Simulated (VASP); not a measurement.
# Cu4O3 (R-3m) in VASP: single point with PBE

Aim: the single point of Cu4O3 with PBE.

All numbers are computed with VASP 6.6.1; they aren't measurements. Logs are shortened: lines on timing, memory, paths and dates and some standing lists are left out, and cuts for length are marked.

### 1 The cell of the first run

The structure is trigonal, space group R-3m (No. 166). The conventional cell has a = 2.947 Å, b = 2.947 Å, c = 28.176 Å, α = 90.00°, β = 90.00°, γ = 120.00°. Cu (site symmetry 3m) has 3 O at 2.14 Å and 3 Cu at 2.50 Å within 2.8 Å. Within 2.8 Å of Cu (site symmetry 3m) lie 6 O at 2.10 to 2.12 Å. O (site symmetry -3m) has 6 Cu at 2.12 Å within 2.8 Å. Within 2.8 Å of O (site symmetry 3m) lie 6 Cu at 2.10 to 2.14 Å.

### 2 Single point, PBE, collinear spin

Input file INCAR:

```
SYSTEM = Cu4O3
ALGO = Normal
EDIFF = 1E-7
ENCUT = 520
GGA = PE
ISIF = 2
ISMEAR = 0
ISPIN = 2
LASPH = .TRUE.
LCHARG = .FALSE.
LMAXMIX = 4
LORBIT = 11
LREAL = .FALSE.
LWAVE = .FALSE.
MAGMOM = 0 0 0.39 0.39 0.27 0.12 0.12
NBANDS = 44
NELM = 150
PREC = Accurate
SIGMA = 0.1
```

Input file KPOINTS:

```
k-points
0
G
  6 6 6
  0 0 0
```

Input file POSCAR:

```
Cu4O3
1.0
    1.4735538662      0.8507567213      9.3920243395
   -1.4735538662      0.8507567213      9.3920243395
    0.0000000000     -1.7015134426      9.3920243395
Cu O
4 3
Direct
    0.8658600062      0.8658600062      0.8658600062
    0.1341399938      0.1341399938      0.1341399938
    0.7113910686      0.7113910686      0.7113910686
    0.2886089314      0.2886089314      0.2886089314
    0.0000000000      0.0000000000      0.0000000000
    0.5785274585      0.5785274585      0.5785274585
    0.4214725415      0.4214725415      0.4214725415
```

Potentials or basis: VASP PAW PBE potentials, release 64 (Cu, O).

On the command line:

```sh
cat potpaw_PBE.64/Cu/POTCAR potpaw_PBE.64/O/POTCAR > POTCAR
mpirun -np 1 vasp_std > vasp.out
```

OUTCAR:

```text
SYSTEM = Cu4O3
   EDIFF = 1E-7
   ENCUT = 520
   GGA = PE
   ISIF = 2
   ISMEAR = 0
   ISPIN = 2
   LASPH = .TRUE.
   LORBIT = 11
   LREAL = .FALSE.
   NELM = 150
   PREC = Accurate

 ion  position               nearest neighbor table
   1  0.866  0.866  0.866-   6 2.14   6 2.14   6 2.14   2 2.50   2 2.50   2 2.50
   2  0.134  0.134  0.134-   7 2.14   7 2.14   7 2.14   1 2.50   1 2.50   1 2.50
   3  0.711  0.711  0.711-   7 2.10   7 2.10   7 2.10   5 2.12   5 2.12   5 2.12
   4  0.289  0.289  0.289-   6 2.10   6 2.10   6 2.10   5 2.12   5 2.12   5 2.12
   5  0.000  0.000  0.000-   3 2.12   4 2.12   3 2.12   3 2.12   4 2.12   4 2.12
   6  0.579  0.579  0.579-   4 2.10   4 2.10   4 2.10   1 2.14   1 2.14   1 2.14
   7  0.421  0.421  0.421-   3 2.10   3 2.10   3 2.10   2 2.14   2 2.14   2 2.14

  LATTYP: Found a trigonal (rhomboedric) cell.
 ALAT       =     9.5449080241
 COS(alpha) =     0.9523329218

  Lattice vectors:

 A1 = (   1.4735538662,   0.8507567213,   9.3920243395)
 A2 = (  -1.4735538662,   0.8507567213,   9.3920243395)
 A3 = (   0.0000000000,  -1.7015134426,   9.3920243395)

Analysis of symmetry for initial positions (statically):
=====================================================================
 Subroutine PRICEL returns:
 Original cell was already a primitive cell.

 Routine SETGRP: Setting up the symmetry group for a
 trigonal (rhombohedral) supercell.

 Subroutine GETGRP returns: Found 12 space group operations
 (whereof 12 operations were pure point group operations)
 out of a pool of 12 trial point group operations.

The static configuration has the point symmetry D_3d.

Analysis of symmetry for dynamics (positions and initial velocities):
=====================================================================
 Subroutine PRICEL returns:
 Original cell was already a primitive cell.

 Routine SETGRP: Setting up the symmetry group for a
 trigonal (rhombohedral) supercell.

 Subroutine GETGRP returns: Found 12 space group operations
 (whereof 12 operations were pure point group operations)
 out of a pool of 12 trial point group operations.

The dynamic configuration has the point symmetry D_3d.

Analysis of structural, dynamic, and magnetic symmetry:
=====================================================================
 Subroutine PRICEL returns:
 Original cell was already a primitive cell.

 Routine SETGRP: Setting up the symmetry group for a
 trigonal (rhombohedral) supercell.

 Subroutine GETGRP returns: Found 12 space group operations
 (whereof 12 operations were pure point group operations)
 out of a pool of 12 trial point group operations.

The overall configuration has the point symmetry D_3d.

 Subroutine INISYM returns: Found 12 space group operations
 (whereof 12 operations are pure point group operations),
 and found     1 'primitive' translations

----------------------------------------------------------------------------------------

                                     Primitive cell

  volume of cell :      70.6451

  direct lattice vectors                    reciprocal lattice vectors
     1.473553866  0.850756721  9.392024340     0.339315726  0.195904026  0.035491106
    -1.473553866  0.850756721  9.392024340    -0.339315726  0.195904026  0.035491106
     0.000000000 -1.701513443  9.392024340     0.000000000 -0.391808052  0.035491106

  length of vectors
     9.544908024  9.544908024  9.544908024     0.393412211  0.393412211  0.393412211

  position of ions in fractional coordinates (direct lattice)
     0.865860006  0.865860006  0.865860006
     0.134139994  0.134139994  0.134139994
     0.711391069  0.711391069  0.711391069
     0.288608931  0.288608931  0.288608931
     0.000000000  0.000000000  0.000000000
     0.578527458  0.578527458  0.578527458
     0.421472542  0.421472542  0.421472542

  ion indices of the primitive-cell ions
   primitive index   ion index
                 1           1
                 2           2
                 3           3
                 4           4
                 5           5
                 6           6
                 7           7

----------------------------------------------------------------------------------------
[... 53 lines left out ...]
   number of dos      NEDOS =    301   number of ions     NIONS =      7
   total plane-waves  NPLWV = 373248
   dimension x,y,z NGX =    72 NGY =   72 NGZ =   72
   dimension x,y,z NGXF=   144 NGYF=  144 NGZF=  144
   ions per type =               4   3
   NGX,Y,Z   is equivalent  to a cutoff of  12.54, 12.54, 12.54 a.u.
   NGXF,Y,Z  is equivalent  to a cutoff of  25.08, 25.08, 25.08 a.u.
 SYSTEM =  Cu4O3
   PREC   = accura    normal or accurate (medium, high low for compatibility)
   ISTART =      0    job   : 0-new  1-cont  2-samecut
   ICHARG =      2    charge: 1-file 2-atom 10-const
   ISPIN  =      2    spin polarized calculation?
   LNONCOLLINEAR =      F non collinear calculations
   LSORBIT =      F    spin-orbit coupling
   LASPH  =      T    aspherical Exc in radial PAW
   ENCUT  =  520.0 eV  38.22 Ry    6.18 a.u.  17.75 17.75 17.75*2*pi/ulx,y,z
   NELM   =    150;   NELMIN=  2; NELMDL= -5     # of ELM steps
   EDIFF  = 0.1E-06   stopping-criterion for ELM
   LREAL  =      F    real-space projection
   EDIFFG = 0.1E-05   stopping-criterion for IOM
   NSW    =      0    number of steps for IOM
   IBRION =     -1    ionic relax: 0-MD 1-quasi-New 2-CG
   NFREE  =      0    steps in history (QN), initial steepest desc. (CG)
   ISIF   =      2    stress and relaxation
   ISYM   =      2    0-nonsym 1-usesym 2-fastsym
   POTIM  = 0.5000    time-step for ionic-motion
   TEBEG  =    0.0;   TEEND  =   0.0 temperature during run
   PSTRESS=    0.0 pullay stress
   NELECT =      62.0000    total number of electrons
   NUPDOWN=      -1.0000    fix difference up-down
   EMIN   =  10.00;   EMAX   =-10.00  energy-range for DOS
   EFERMI =   0.00;   METHOD = LEGACY
   ISMEAR =     0;   SIGMA  =   0.10  broadening in eV -4-tet -1-fermi 0-gaus
   EFERMI_NEDOS =   21; number of points for ismear=-14 and -15
   IALGO  =     38    algorithm
   IMIX   =      4    mixing-type and parameters
     AMIX     =   0.40;   BMIX     =  1.00
     AMIX_MAG =   1.60;   BMIX_MAG =  1.00
  volume/ion in A,a.u.               =      10.09        68.11
  Fermi-wavevector in a.u.,A,eV,Ry     =   1.567394  2.961945 33.425747  2.456723
  Thomas-Fermi vector in A             =   2.669580
   LORBIT       =     11    0 simple, 1 ext, 2 COOP (PROOUT), +10 PAW based schemes
   GGA     = PE    functional components
   LHFCALC =     F    Hartree Fock is set to
   AEXX    =    0.0000 exact exchange contribution
   IVDW    =     0    specifies the selected vdW correction
   LEPSILON=     F    determine dielectric tensor
   LRPA    =     F    only Hartree local field effects (RPA)
 spin polarized calculation
 Gauss-broadening in eV      SIGMA  =   0.10
  energy-cutoff  :      520.00
  volume of cell :       70.65
 maximum number of plane-waves:      1960
   NGX = 35   NGY = 35   NGZ = 35

 number of electron      62.0000007 magnetization       0.9421529

 Free energy of the ion-electron system (eV)
  ---------------------------------------------------
  ext. energy  EPLUGINS =         0.00000000
  ---------------------------------------------------
  free energy    TOTEN  =       -32.01969246 eV

  energy without entropy =      -31.98585161  energy(sigma->0) =      -32.00277204

 E-fermi :   6.0065     XC(G=0): -12.3101

 val. band max:        6.0057309576   @ k =   0.5000   0.1667  -0.0000
 cond. band min:       6.0119316803   @ k =   0.5000   0.5000   0.3333
 fundamental gap:      0.0062007227
 Fermi energy:         6.0065097415

 spin component 1

 k-point     1 :       0.0000    0.0000    0.0000
  band No.  band energies     occupation
      1     -13.4244      1.00000
      2     -12.8863      1.00000
      3     -12.5236      1.00000
      4      -1.1221      1.00000
      5      -0.9517      1.00000
      6       1.3298      1.00000
[... 1093 lines left out ...]
     42      17.5052      0.00000
     43      18.1134      0.00000

 [... further k-points ...]

 spin component 2

 k-point     1 :       0.0000    0.0000    0.0000
  band No.  band energies     occupation
      1     -13.2513      1.00000
      2     -12.7460      1.00000
      3     -12.3456      1.00000
      4      -1.0148      1.00000
      5      -0.9017      1.00000
      6       1.5830      1.00000
[... 1093 lines left out ...]
     42      17.5682      0.00000
     43      18.1615      0.00000

 [... further k-points ...]

 [bands above 43 left out]

------------------------ aborting loop because EDIFF is reached ----------------------------------------

  FORCE on cell =-STRESS in cart. coord.  units (eV):
  Direction    XX          YY          ZZ          XY          YZ          ZX
  --------------------------------------------------------------------------------------
  -------------------------------------------------------------------------------------
  Total       -0.0443027     -0.0443027      0.0906939     -0.0000000      0.0000000      0.0000000
  in kB       -1.0047524     -1.0047524      2.0568695     -0.0000000      0.0000000      0.0000000
  external PRESSURE =       0.0157882 kB  Pullay stress =       0.0000000 kB

 VOLUME and BASIS-vectors are now :
 -----------------------------------------------------------------------------
  energy-cutoff  :      520.00
  volume of cell :       70.65
      direct lattice vectors                 reciprocal lattice vectors
     1.473553866  0.850756721  9.392024340     0.339315726  0.195904026  0.035491106
    -1.473553866  0.850756721  9.392024340    -0.339315726  0.195904026  0.035491106
     0.000000000 -1.701513443  9.392024340     0.000000000 -0.391808052  0.035491106

 POSITION                                       TOTAL-FORCE (eV/Angst)
 -----------------------------------------------------------------------------------
      0.00000      0.00000     24.39653         0.000000     -0.000000      0.028040
      0.00000      0.00000      3.77954         0.000000      0.000000     -0.028040
      0.00000      0.00000     20.04421         0.000000      0.000000      0.004127
      0.00000      0.00000      8.13187         0.000000      0.000000     -0.004127
      0.00000      0.00000      0.00000         0.000000      0.000000      0.000000
      0.00000      0.00000     16.30063         0.000000      0.000000     -0.006884
      0.00000      0.00000     11.87544         0.000000     -0.000000      0.006884
 -----------------------------------------------------------------------------------
    total drift:                                0.000000      0.000000     -0.000000

  FREE ENERGIE OF THE ION-ELECTRON SYSTEM (eV)
  ---------------------------------------------------
  free  energy   TOTEN  =       -32.0196924613 eV

  energy  without entropy=      -31.9858516125  energy(sigma->0) =      -32.00277204

 total charge

# of ion       s       p       d       tot
------------------------------------------
    1        0.357   0.308   9.175   9.840
    2        0.357   0.308   9.175   9.840
    3        0.316   0.334   9.137   9.788
    4        0.316   0.334   9.137   9.788
    5        1.580   3.347   0.000   4.928
    6        1.578   3.354   0.000   4.932
    7        1.578   3.354   0.000   4.932
--------------------------------------------------
tot          6.082  11.341  36.625  54.048

 magnetization (x)

# of ion       s       p       d       tot
------------------------------------------
    1       -0.000   0.003   0.050   0.052
    2       -0.000   0.003   0.050   0.052
    3       -0.002   0.001   0.253   0.252
    4       -0.002   0.001   0.253   0.252
    5        0.003   0.126   0.000   0.129
    6        0.003   0.082   0.000   0.085
    7        0.003   0.082   0.000   0.085
--------------------------------------------------
tot          0.004   0.297   0.607   0.909
```

Wall time 35 min (1 thread of Intel Xeon Platinum 8259CL at 2.50GHz (Skylake/Cascade Lake), shared host); peak memory 1 GiB.

Results:

| Property | Result |
| --- | --- |
| Free energy | -32.0197 eV |
| Pressure | 0.0 GPa |
| Largest force | 0.028 eV/Å |
| Net moment | 0.94 μB per cell |
| Site moments | Cu +0.05, +0.25 (each value once); O +0.13, +0.09 (each value once) μB |
| Valence electrons inside the program's atomic spheres | Cu 9.84, 9.79 (each value once); O 4.93 |

Forces in eV/Å, atoms in the order of the input:
```
Cu   0.000  0.000  0.028
Cu   0.000  0.000 -0.028
Cu   0.000  0.000  0.004
Cu   0.000  0.000 -0.004
O    0.000  0.000  0.000
O    0.000  0.000 -0.007
O    0.000  0.000  0.007
```

Caveat: the k points lie up to 0.41 Å⁻¹ apart.
